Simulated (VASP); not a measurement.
# BN (F-43m) in VASP: elastic constants with LDA

Aim: the elastic constants of BN with LDA.

All numbers are computed with VASP 6.6.1; they aren't measurements. Logs are shortened: lines on timing, memory, paths and dates and some standing lists are left out, and cuts for length are marked.

## 1. The cell of the first run

Symmetry: F-43m, No. 216, cubic system. The conventional cell has a = 3.626 Å, b = 3.626 Å, c = 3.626 Å, α = 90.00°, β = 90.00°, γ = 90.00°. Within 2.1 Å of B (site symmetry -43m) lie 4 N at 1.57 Å. Within 2.1 Å of N (site symmetry -43m) lie 4 B at 1.57 Å.

## 2. Elastic constants, LDA

The input, INCAR:

```
PREC = Accurate ; ENCUT = 600
EDIFF = 1E-8 ; ISMEAR = 0
SIGMA = 0.01 ; LREAL = F
LASPH = T ; NELM = 120
ALGO = Normal ; ISIF = 3
LWAVE = F ; LCHARG = F
GGA = CA ; NBANDS = 11
IBRION = 6 ; NFREE = 2
POTIM = 0.015 ; NSW = 1
GGA_COMPAT = F
```

The input, KPOINTS:

```
regular mesh
0
Gamma
  12 12 12
```

The input, POSCAR:

```
BN
1.0
    0.0000000000      1.8130010000      1.8130010000
    1.8130010000      0.0000000000      1.8130010000
    1.8130010000      1.8130010000      0.0000000000
B N
1 1
Direct
    0.0000000000      0.0000000000      0.0000000000
    0.2500000000      0.2500000000      0.2500000000
```

Potentials or basis: VASP PAW LDA potentials, release 64 (B, N).

Command:

```sh
$ cat potpaw_LDA.64/B/POTCAR potpaw_LDA.64/N/POTCAR > POTCAR
$ mpirun -np 1 vasp_std > vasp.out
```

OUTCAR:

```text
PREC = Accurate
   ENCUT = 600
   EDIFF = 1E-8
   ISMEAR = 0
   LREAL = F
   LASPH = T
   NELM = 120
   ISIF = 3
   GGA = CA
   IBRION = 6
   NFREE = 2
   POTIM = 0.015
   NSW = 1

 ion  position               nearest neighbor table
   1  0.000  0.000  0.000-   2 1.57   2 1.57   2 1.57   2 1.57
   2  0.250  0.250  0.250-   1 1.57   1 1.57   1 1.57   1 1.57

  LATTYP: Found a face centered cubic cell.
 ALAT       =     3.6260020000

  Lattice vectors:

 A1 = (   0.0000000000,   1.8130010000,   1.8130010000)
 A2 = (   1.8130010000,   0.0000000000,   1.8130010000)
 A3 = (   1.8130010000,   1.8130010000,   0.0000000000)

Analysis of symmetry for initial positions (statically):
=====================================================================
 Subroutine PRICEL returns:
 Original cell was already a primitive cell.

 Routine SETGRP: Setting up the symmetry group for a
 face centered cubic supercell.

 Subroutine GETGRP returns: Found 24 space group operations
 (whereof 24 operations were pure point group operations)
 out of a pool of 48 trial point group operations.

The static configuration has the point symmetry T_d .

Analysis of symmetry for dynamics (positions and initial velocities):
=====================================================================
 Subroutine PRICEL returns:
 Original cell was already a primitive cell.

 Routine SETGRP: Setting up the symmetry group for a
 face centered cubic supercell.

 Subroutine GETGRP returns: Found 24 space group operations
 (whereof 24 operations were pure point group operations)
 out of a pool of 48 trial point group operations.

The dynamic configuration has the point symmetry T_d .

 Subroutine INISYM returns: Found 24 space group operations
 (whereof 24 operations are pure point group operations),
 and found     1 'primitive' translations

----------------------------------------------------------------------------------------

                                     Primitive cell

  volume of cell :      11.9186

  direct lattice vectors                    reciprocal lattice vectors
     0.000000000  1.813001000  1.813001000    -0.275785838  0.275785838  0.275785838
     1.813001000  0.000000000  1.813001000     0.275785838 -0.275785838  0.275785838
     1.813001000  1.813001000  0.000000000     0.275785838  0.275785838 -0.275785838

  length of vectors
     2.563970603  2.563970603  2.563970603     0.477675083  0.477675083  0.477675083

  position of ions in fractional coordinates (direct lattice)
     0.000000000  0.000000000  0.000000000
     0.250000000  0.250000000  0.250000000

  ion indices of the primitive-cell ions
   primitive index   ion index
                 1           1
                 2           2

----------------------------------------------------------------------------------------

 KPOINTS: regular mesh

Automatic generation of k-mesh.
 Grid dimensions read from file:
 generate k-points for:   12   12   12

 Generating k-lattice:

  Cartesian coordinates                     Fractional coordinates (reciprocal lattice)
    -0.022982153  0.022982153  0.022982153     0.083333333  0.000000000  0.000000000
     0.022982153 -0.022982153  0.022982153     0.000000000  0.083333333  0.000000000
     0.022982153  0.022982153 -0.022982153     0.000000000  0.000000000  0.083333333

  Length of vectors
[... 109 lines left out ...]
  Direction    XX          YY          ZZ          XY          YZ          ZX
  --------------------------------------------------------------------------------------
  -------------------------------------------------------------------------------------
  Total       -1.0116793     -1.0116793     -1.0116793      0.0000000      0.0000000     -0.0000000
  in kB     -135.9969956   -135.9969956   -135.9969956      0.0000000      0.0000000     -0.0000000
  external PRESSURE =    -135.9969956 kB  Pullay stress =       0.0000000 kB
[... 89 lines left out ...]
  FREE ENERGIE OF THE ION-ELECTRON SYSTEM (eV)
  ---------------------------------------------------
  free  energy   TOTEN  =       -19.4078818569 eV

  energy  without entropy=      -19.4078818569  energy(sigma->0) =      -19.40788186

[... ionic steps 4 to 14 ...]

--------------------------------------- Ionic step       15  -------------------------------------------

 number of electron       8.0000000 magnetization

------------------------ aborting loop because EDIFF is reached ----------------------------------------
[... 67 lines left out ...]
--------------------------------------- Ionic step       17  -------------------------------------------

 number of electron       8.0000000 magnetization

 Free energy of the ion-electron system (eV)
  ---------------------------------------------------
  ext. energy  EPLUGINS =         0.00000000
  ---------------------------------------------------
  free energy    TOTEN  =       -19.39648348 eV

  energy without entropy =      -19.39648348  energy(sigma->0) =      -19.39648348

 E-fermi :   7.5643     XC(G=0): -13.0609

 val. band max:        7.4065387951   @ k =   0.0000   0.0000   0.0000
 cond. band min:      11.6047335915   @ k =   0.5000   0.5000   0.0000
 fundamental gap:      4.1981947964
 Fermi energy:         7.5643061286

 k-point     1 :       0.0000    0.0000    0.0000
  band No.  band energies     occupation
      1     -12.6919      2.00000
      2       7.1372      2.00000
      3       7.2762      2.00000
      4       7.4065      2.00000
      5      15.8079      0.00000
      6      15.9111      0.00000
      7      16.0297      0.00000
      8      17.5687      0.00000
      9      31.5913      0.00000
     10      34.9490      0.00000
     11      34.9491      0.00000
[... 309 lines left out ...]
 k-point    24 :      -0.4167    0.1667    0.0000
  band No.  band energies     occupation
      1      -8.0922      2.00000
      2      -2.6885      2.00000
      3       3.2316      2.00000
      4       4.7060      2.00000
      5      16.3991      0.00000
      6      19.3029      0.00000
      7      19.4128      0.00000
      8      22.7222      0.00000
      9      27.8081      0.00000
     10      32.2376      0.00000
     11      33.5400      0.00000

 [... further k-points ...]

------------------------ aborting loop because EDIFF is reached ----------------------------------------

  FORCE on cell =-STRESS in cart. coord.  units (eV):
  Direction    XX          YY          ZZ          XY          YZ          ZX
  --------------------------------------------------------------------------------------
  -------------------------------------------------------------------------------------
  Total       -1.0082467     -1.0061659     -1.0061659      0.0000000      0.0156324      0.0000000
  in kB     -135.5355630   -135.2558509   -135.2558509      0.0000000      2.1014205      0.0000000
  external PRESSURE =    -135.3490883 kB  Pullay stress =       0.0000000 kB
[... 17 lines left out ...]
  FREE ENERGIE OF THE ION-ELECTRON SYSTEM (eV)
  ---------------------------------------------------
  free  energy   TOTEN  =       -19.3964834791 eV

  energy  without entropy=      -19.3964834791  energy(sigma->0) =      -19.39648348

 INTERNAL STRAIN TENSORS FROM STRAINED CELLS
 ============================================

 INTERNAL STRAIN TENSOR FOR ION    1 for displacements in x,y,z  (eV/Angst):
          X           Y           Z          XY          YZ          ZX
  --------------------------------------------------------------------------------
  x     0.00000    -0.00000     0.00000    -0.00000     1.04201     0.00000
  y     0.00000     0.00000     0.00000     0.00000     0.00000     1.04208
  z     0.00000     0.00000     0.00000     1.03997    -0.00000     0.00000

 INTERNAL STRAIN TENSORS FROM DISPLACED ATOMS
 ============================================

 INTERNAL STRAIN TENSOR FOR ION    1 for displacements in x,y,z  (eV/Angst):
          X           Y           Z          XY          YZ          ZX
  --------------------------------------------------------------------------------
  x    -0.00000     0.00000     0.00000     0.00000     1.04129     0.00000
  y    -0.00000    -0.00000    -0.00000     0.00000     0.00000     1.04129
  z     0.00000     0.00000    -0.00000     1.04129     0.00000     0.00000

 INTERNAL STRAIN TENSOR FOR ION    2 for displacements in x,y,z  (eV/Angst):
          X           Y           Z          XY          YZ          ZX
  --------------------------------------------------------------------------------
  x     0.00000    -0.00000    -0.00000     0.00000    -1.03702     0.00000
  y    -0.00000     0.00000    -0.00000     0.00000     0.00000    -1.03702
  z    -0.00000    -0.00000     0.00000    -1.03702     0.00000     0.00000

 Eigenvectors and eigenvalues of the dynamical matrix
 ----------------------------------------------------

   1 f  =   30.625405 THz   192.425094 2PiTHz 1021.553547 cm-1   126.656441 meV
             X         Y         Z           dx          dy          dz
      0.000000  0.000000  0.000000    -0.751194    0.000000    0.000000
      0.906501  0.906501  0.906501     0.660082    0.000000    0.000000
[... 21 lines left out ...]
   6 f/i=    0.000274 THz     0.001719 2PiTHz    0.009127 cm-1     0.001132 meV
             X         Y         Z           dx          dy          dz
      0.000000  0.000000  0.000000     0.000000   -0.512597   -0.415875
      0.906501  0.906501  0.906501     0.000000   -0.583352   -0.473279

--------------------------------------------------------------------------------------------------------

 ELASTIC MODULI CONTR FROM IONIC RELAXATION (kBar)
 Direction    XX          YY          ZZ          XY          YZ          ZX
 --------------------------------------------------------------------------------
 XX          -0.0000     -0.0000      0.0000     -0.0000      0.0000     -0.0000
 YY          -0.0000     -0.0000     -0.0000     -0.0000     -0.0000      0.0000
 ZZ           0.0000     -0.0000     -0.0000      0.0000     -0.0000     -0.0000
 XY          -0.0000     -0.0000      0.0000     -6.2004      0.0000      0.0000
 YZ           0.0000     -0.0000     -0.0000      0.0000     -6.2004      0.0000
 ZX          -0.0000      0.0000     -0.0000      0.0000      0.0000     -6.2004
 --------------------------------------------------------------------------------

 TOTAL ELASTIC MODULI (kBar)
 Direction    XX          YY          ZZ          XY          YZ          ZX
 --------------------------------------------------------------------------------
 XX        7708.7528   1616.7285   1616.7285     -0.0000      0.0000     -0.0000
 YY        1616.7285   7708.7528   1616.7285     -0.0000     -0.0000     -0.0000
 ZZ        1616.7285   1616.7285   7708.7528     -0.0000      0.0000      0.0000
 XY          -0.0000     -0.0000     -0.0000   4352.5698     -0.0000      0.0000
 YZ           0.0000     -0.0000      0.0000     -0.0000   4352.5698     -0.0000
 ZX          -0.0000     -0.0000      0.0000      0.0000     -0.0000   4352.5698
 --------------------------------------------------------------------------------
```

Run time: 6.2 min. Hardware: 1 thread of Intel Xeon (Emerald Rapids), shared host; peak memory 0.24 GiB.

What came out:

```yaml
Elastic_constants_C11_C12_C44: 757, 148, 435 GPa
Voigt_bulk_modulus: 351 GPa
Highest_phonon_frequency_at_Γ_LO-TO_splitting_left_out: 1022 cm⁻¹
```

Phonon frequencies in cm⁻¹ (negative: imaginary):
```csv
q point,frequencies
"(0.000, 0.000, 0.000)",0 0 0 1022 1022 1022
```

Elastic tensor in Voigt notation (GPa, in the Cartesian axes of the cell as first typed):
```
757 148 148   0   0   0
148 757 148   0   0   0
148 148 757   0   0   0
  0   0   0 435   0   0
  0   0   0   0 435   0
  0   0   0   0   0 435
```

Clamped-ion elastic tensor (GPa):
```
757 148 148   0   0   0
148 757 148   0   0   0
148 148 757   0   0   0
  0   0   0 436   0   0
  0   0   0   0 436   0
  0   0   0   0   0 436
```

Note on the elastic constants: the cell is under a tension of 13.6 GPa (a pressure of −13.6 GPa), the mean of the first three numbers on OUTCAR's first "in kB" line. By convention, VASP's IBRION = 6 tables give the curvature of the energy in logarithmic strain, while the moduli and stability follow from the slopes of stress against strain. In a stressed cell the two differ by the pressure in the nine constants of the upper-left block (C11, C12, …, C33). So 13.6 GPa was taken from those nine, and the others, such as C44, are unchanged. That makes C11 757 GPa in place of 771, and the Voigt bulk modulus 351 GPa in place of 365. The table in the OUTCAR excerpt is as VASP printed it.

Caveat: the cell is under stress, which shifts elastic constants.
